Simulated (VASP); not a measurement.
# HgTe (P4/nmm) in VASP: single point with PBE+D3(BJ)

Aim: the single point of HgTe with PBE+D3(BJ).

Everything below comes from runs of VASP 6.6.1. Logs are shortened: lines on timing, memory, paths and dates and some standing lists are left out, and cuts for length are marked.

### Step 1. The cell of the first run

Symmetry: P4/nmm, No. 129, tetragonal system. The conventional cell has a = 4.760 Å, b = 4.760 Å, c = 5.069 Å, α = 90.00°, β = 90.00°, γ = 90.00°. Within 3.9 Å of Hg (site symmetry -4m2) lie 4 Te at 2.95 Å and 4 Hg at 3.37 Å. Within 3.9 Å of Te (site symmetry 4mm) lie 4 Hg at 2.95 Å and 4 Te at 3.72 Å.

### Step 2. Single point, PBE+D3(BJ)

Contents of POSCAR:

```
HgTe
1.0
    4.7601888000      0.0000000000      0.0000000000
    0.0000000000      4.7601888000      0.0000000000
    0.0000000000      0.0000000000      5.0691338000
Hg Te
2 2
Direct
    0.0000000000      0.0000000000      0.0000000000
    0.5000000000      0.5000000000      0.0000000000
    0.0000000000      0.5000000000      0.3434660000
    0.5000000000      0.0000000000      0.6565340000
```

Contents of INCAR.step1:

```
  PREC = Accurate
  ENCUT = 520
  EDIFF = 1E-6
  ISMEAR = 0
  SIGMA = 0.1
  LREAL = False
  LASPH = True
  NELM = 60
  ALGO = Normal
  ISIF = 2
  LWAVE = False
  LCHARG = True
  GGA = PE
  IVDW = 12
  NBANDS = 26
```

Contents of KPOINTS.step1:

```
regular mesh
0
Gamma
  10 10 10
```

Contents of INCAR.step2:

```
  PREC = Accurate
  ENCUT = 520
  EDIFF = 1E-6
  ISMEAR = -5
  SIGMA = 0.1
  LREAL = False
  LASPH = True
  NELM = 60
  ALGO = Normal
  ISIF = 2
  LWAVE = False
  LCHARG = False
  GGA = PE
  IVDW = 12
  LORBIT = 11
  NBANDS = 26
  NEDOS = 1001
  ICHARG = 11
```

Contents of KPOINTS.step2:

```
regular mesh
0
Gamma
  15 15 15
```

Potentials or basis: VASP PAW PBE potentials, release 64 (Hg, Te).

Started as:

```sh
$ cat potpaw_PBE.64/Hg/POTCAR potpaw_PBE.64/Te/POTCAR > POTCAR
$ cp INCAR.step1 INCAR
$ cp KPOINTS.step1 KPOINTS
$ mpirun -np 1 vasp_std > vasp.out
$ cp INCAR.step2 INCAR
$ cp KPOINTS.step2 KPOINTS
$ mpirun -np 1 vasp_std > vasp.out
```

OUTCAR:

```text
PREC = Accurate
   ENCUT = 520
   EDIFF = 1E-6
   ISMEAR = -5
   LREAL = False
   LASPH = True
   NELM = 60
   ISIF = 2
   GGA = PE
   IVDW = 12
   LORBIT = 11
   ICHARG = 11
 IVDW          = 12

 ion  position               nearest neighbor table
   1  0.000  0.000  0.000-   3 2.95   4 2.95   3 2.95   4 2.95   2 3.37   2 3.37   2 3.37   2 3.37

   2  0.500  0.500  0.000-   3 2.95   4 2.95   4 2.95   3 2.95   1 3.37   1 3.37   1 3.37   1 3.37

   3  0.000  0.500  0.343-   1 2.95   2 2.95   1 2.95   2 2.95
   4  0.500  0.000  0.657-   1 2.95   2 2.95   2 2.95   1 2.95

  LATTYP: Found a simple tetragonal cell.
 ALAT       =     4.7601888000
 C/A-ratio  =     1.0649018375

  Lattice vectors:

 A1 = (   4.7601888000,   0.0000000000,   0.0000000000)
 A2 = (   0.0000000000,   4.7601888000,   0.0000000000)
 A3 = (   0.0000000000,   0.0000000000,   5.0691338000)

Analysis of symmetry for initial positions (statically):
=====================================================================
 Subroutine PRICEL returns:
 Original cell was already a primitive cell.

 Routine SETGRP: Setting up the symmetry group for a
 simple tetragonal supercell.

 Subroutine GETGRP returns: Found 16 space group operations
 (whereof  8 operations were pure point group operations)
 out of a pool of 16 trial point group operations.

The static configuration has the point symmetry D_2d.
 The point group associated with its full space group is D_4h.

Analysis of symmetry for dynamics (positions and initial velocities):
=====================================================================
 Subroutine PRICEL returns:
 Original cell was already a primitive cell.

 Routine SETGRP: Setting up the symmetry group for a
 simple tetragonal supercell.

 Subroutine GETGRP returns: Found 16 space group operations
 (whereof  8 operations were pure point group operations)
 out of a pool of 16 trial point group operations.

The dynamic configuration has the point symmetry D_2d.
 The point group associated with its full space group is D_4h.

 Subroutine INISYM returns: Found 16 space group operations
 (whereof  8 operations are pure point group operations),
 and found     1 'primitive' translations

----------------------------------------------------------------------------------------

                                     Primitive cell

  volume of cell :     114.8635

  direct lattice vectors                    reciprocal lattice vectors
     4.760188800  0.000000000  0.000000000     0.210075701  0.000000000  0.000000000
     0.000000000  4.760188800  0.000000000     0.000000000  0.210075701  0.000000000
     0.000000000  0.000000000  5.069133800     0.000000000  0.000000000  0.197272362

  length of vectors
     4.760188800  4.760188800  5.069133800     0.210075701  0.210075701  0.197272362

  position of ions in fractional coordinates (direct lattice)
     0.000000000  0.000000000  0.000000000
     0.500000000  0.500000000  0.000000000
     0.000000000  0.500000000  0.343466000
     0.500000000  0.000000000  0.656534000

  ion indices of the primitive-cell ions
   primitive index   ion index
                 1           1
                 2           2
                 3           3
                 4           4

----------------------------------------------------------------------------------------

 KPOINTS: regular mesh

Automatic generation of k-mesh.
 Grid dimensions read from file:
 generate k-points for:   15   15   15

 Generating k-lattice:

  Cartesian coordinates                     Fractional coordinates (reciprocal lattice)
     0.014005047  0.000000000  0.000000000     0.066666667  0.000000000  0.000000000
     0.000000000  0.014005047  0.000000000     0.000000000  0.066666667  0.000000000
     0.000000000  0.000000000  0.013151491     0.000000000  0.000000000  0.066666667

  Length of vectors
     0.014005047  0.014005047  0.013151491

  Shift w.r.t. Gamma in fractional coordinates (k-lattice)
     0.000000000  0.000000000  0.000000000

 TETIRR: Found   5032 inequivalent tetrahedra from    20250

 Subroutine IBZKPT returns following result:
 ===========================================

 Found    288 irreducible k-points:

 Following reciprocal coordinates:
            Coordinates               Weight
  0.000000  0.000000  0.000000      1.000000
  0.066667  0.000000  0.000000      4.000000
  0.133333  0.000000  0.000000      4.000000
  0.200000  0.000000  0.000000      4.000000
  0.266667  0.000000  0.000000      4.000000
  0.333333  0.000000  0.000000      4.000000
[... 16 lines left out ...]
  0.266667  0.200000  0.000000      8.000000
  0.333333  0.200000  0.000000      8.000000
 [... further k-points ...]
   k-points           NKPTS =    288   k-points in BZ     NKDIM =    288   number of bands    NBANDS=     26
   number of dos      NEDOS =   1001   number of ions     NIONS =      4
   total plane-waves  NPLWV =  51840
   dimension x,y,z NGX =    36 NGY =   36 NGZ =   40
   dimension x,y,z NGXF=    72 NGYF=   72 NGZF=   80
   ions per type =               2   2
   NGX,Y,Z   is equivalent  to a cutoff of  12.57, 12.57, 13.12 a.u.
   NGXF,Y,Z  is equivalent  to a cutoff of  25.15, 25.15, 26.24 a.u.
 SYSTEM =  unknown system
   PREC   = accura    normal or accurate (medium, high low for compatibility)
   ISTART =      0    job   : 0-new  1-cont  2-samecut
   ICHARG =     11    charge: 1-file 2-atom 10-const
   ISPIN  =      1    spin polarized calculation?
   LNONCOLLINEAR =      F non collinear calculations
   LSORBIT =      F    spin-orbit coupling
   LASPH  =      T    aspherical Exc in radial PAW
   ENCUT  =  520.0 eV  38.22 Ry    6.18 a.u.   8.85  8.85  9.43*2*pi/ulx,y,z
   NELM   =     60;   NELMIN=  2; NELMDL=  0     # of ELM steps
   EDIFF  = 0.1E-05   stopping-criterion for ELM
   LREAL  =      F    real-space projection
   EDIFFG = 0.1E-04   stopping-criterion for IOM
   NSW    =      0    number of steps for IOM
   IBRION =     -1    ionic relax: 0-MD 1-quasi-New 2-CG
   NFREE  =      0    steps in history (QN), initial steepest desc. (CG)
   ISIF   =      2    stress and relaxation
   ISYM   =      2    0-nonsym 1-usesym 2-fastsym
   POTIM  = 0.5000    time-step for ionic-motion
   TEBEG  =    0.0;   TEEND  =   0.0 temperature during run
   PSTRESS=    0.0 pullay stress
   NELECT =      36.0000    total number of electrons
   NUPDOWN=      -1.0000    fix difference up-down
   EMIN   =  10.00;   EMAX   =-10.00  energy-range for DOS
   EFERMI =   0.00;   METHOD = LEGACY
   ISMEAR =    -5;   SIGMA  =   0.10  broadening in eV -4-tet -1-fermi 0-gaus
   EFERMI_NEDOS =   21; number of points for ismear=-14 and -15
   IALGO  =     38    algorithm
   IMIX   =      4    mixing-type and parameters
     AMIX     =   0.40;   BMIX     =  1.00
     AMIX_MAG =   1.60;   BMIX_MAG =  1.00
  volume/ion in A,a.u.               =      28.72       193.78
  Fermi-wavevector in a.u.,A,eV,Ry     =   1.112026  2.101425 16.824991  1.236602
  Thomas-Fermi vector in A             =   2.248596
   LORBIT       =     11    0 simple, 1 ext, 2 COOP (PROOUT), +10 PAW based schemes
   GGA     = PE    functional components
   LHFCALC =     F    Hartree Fock is set to
   AEXX    =    0.0000 exact exchange contribution
   IVDW    =    12    specifies the selected vdW correction
   LEPSILON=     F    determine dielectric tensor
   LRPA    =     F    only Hartree local field effects (RPA)
 non-spin polarized calculation
 Fermi weights with tetrahedron method with Bloechl corrections
  energy-cutoff  :      520.00
  volume of cell :      114.86
 maximum number of plane-waves:      3132
 NGX is ok and might be reduce to    36

 number of electron      36.0000006 magnetization

 Free energy of the ion-electron system (eV)
  ---------------------------------------------------
  ext. energy  EPLUGINS =         0.00000000
  ---------------------------------------------------
  free energy    TOTEN  =        -6.55229295 eV

  energy without entropy =       -6.55229295  energy(sigma->0) =       -6.55229295

 E-fermi :   4.2552     XC(G=0):  -9.8014

 val. band max:        4.2804701489   @ k =   0.2000   0.0000   0.1333
 cond. band min:       4.1824322870   @ k =   0.1333   0.0000   0.2667
 fundamental gap:     -0.0980378619
 Fermi energy:         4.2552389317

 k-point     1 :       0.0000    0.0000    0.0000
  band No.  band energies     occupation
      1      -7.7878      2.00000
      2      -6.2135      2.00000
      3      -2.9622      2.00000
      4      -2.9019      2.00000
      5      -2.7246      2.00000
      6      -2.7246      2.00000
[... 18 lines left out ...]
     25      11.6708      0.00000
     26      12.1015      0.00000

 k-point     2 :       0.0667    0.0000    0.0000
  band No.  band energies     occupation
      1      -7.7681      2.00000
      2      -6.2231      2.00000
      3      -2.9534      2.00000
      4      -2.8885      2.00000
      5      -2.7214      2.00000
      6      -2.7176      2.00000
[... 18 lines left out ...]
     25      11.7986      0.00000
     26      11.9405      0.00000

 k-point     3 :       0.1333    0.0000    0.0000
  band No.  band energies     occupation
      1      -7.7096      2.00000
      2      -6.2533      2.00000
      3      -2.9272      2.00000
      4      -2.8507      2.00000
      5      -2.7099      2.00000
      6      -2.6970      2.00000
[... 572 lines left out ...]
 k-point    23 :       0.2667    0.2000    0.0000
  band No.  band energies     occupation
      1      -7.3374      2.00000
      2      -6.4180      2.00000
      3      -2.9245      2.00000
      4      -2.7570      2.00000
      5      -2.5586      2.00000
      6      -2.4932      2.00000
[... 18 lines left out ...]
     25       9.8711      0.00000
     26      12.0382      0.00000

 k-point    24 :       0.3333    0.2000    0.0000
  band No.  band energies     occupation
      1      -7.1982      2.00000
      2      -6.4984      2.00000
      3      -2.9041      2.00000
      4      -2.7175      2.00000
      5      -2.5486      2.00000
      6      -2.4450      2.00000
[... 18 lines left out ...]
     25      10.0346      0.00000
     26      12.3495      0.00000

 [... further k-points ...]

------------------------ aborting loop because EDIFF is reached ----------------------------------------

 Edisp (eV)   -1.72986

 E8    (eV) :    -0.7894

  FORCE on cell =-STRESS in cart. coord.  units (eV):
  Direction    XX          YY          ZZ          XY          YZ          ZX
  --------------------------------------------------------------------------------------
  -------------------------------------------------------------------------------------
  Total       0.12958     0.12958     0.10116     0.00000     0.00000     0.00000
  in kB       1.80750     1.80750     1.41101     0.00000     0.00000     0.00000
  external pressure =        1.68 kB  Pullay stress =        0.00 kB

 VOLUME and BASIS-vectors are now :
 -----------------------------------------------------------------------------
  energy-cutoff  :      520.00
  volume of cell :      114.86
      direct lattice vectors                 reciprocal lattice vectors
     4.760188800  0.000000000  0.000000000     0.210075701  0.000000000  0.000000000
     0.000000000  4.760188800  0.000000000     0.000000000  0.210075701  0.000000000
     0.000000000  0.000000000  5.069133800     0.000000000  0.000000000  0.197272362

 POSITION                                       TOTAL-FORCE (eV/Angst)
 -----------------------------------------------------------------------------------
      0.00000      0.00000      0.00000         0.000000     -0.000000      0.000000
      2.38009      2.38009      0.00000        -0.000000      0.000000      0.000000
      0.00000      2.38009      1.74108         0.000000      0.000000      0.039228
      2.38009      0.00000      3.32806         0.000000     -0.000000     -0.039228
 -----------------------------------------------------------------------------------
    total drift:                                0.000000      0.000000      0.000000

  FREE ENERGIE OF THE ION-ELECTRON SYSTEM (eV)
  ---------------------------------------------------
  free  energy   TOTEN  =        -8.2821544723 eV

  energy  without entropy=       -8.2821544723  energy(sigma->0) =       -8.28215447

 total charge

# of ion       s       p       d       tot
------------------------------------------
    1        0.769   0.324   9.368  10.461
    2        0.769   0.324   9.368  10.461
    3        1.408   1.871   0.032   3.312
    4        1.408   1.871   0.032   3.312
--------------------------------------------------
tot          4.355   4.390  18.800  27.545
```

It took 5.1 min on 1 thread of Intel Xeon 6975P-C (Granite Rapids), shared host; peak memory 0.78 GiB.

Results:

| Item | Value |
| --- | --- |
| Valence electrons inside the program's atomic spheres | Hg 10.46; Te 3.31 |
| Dispersion energy per atom | -0.432 eV |

Caveat: spin-orbit coupling is left out, which moves the levels of the heavy elements.
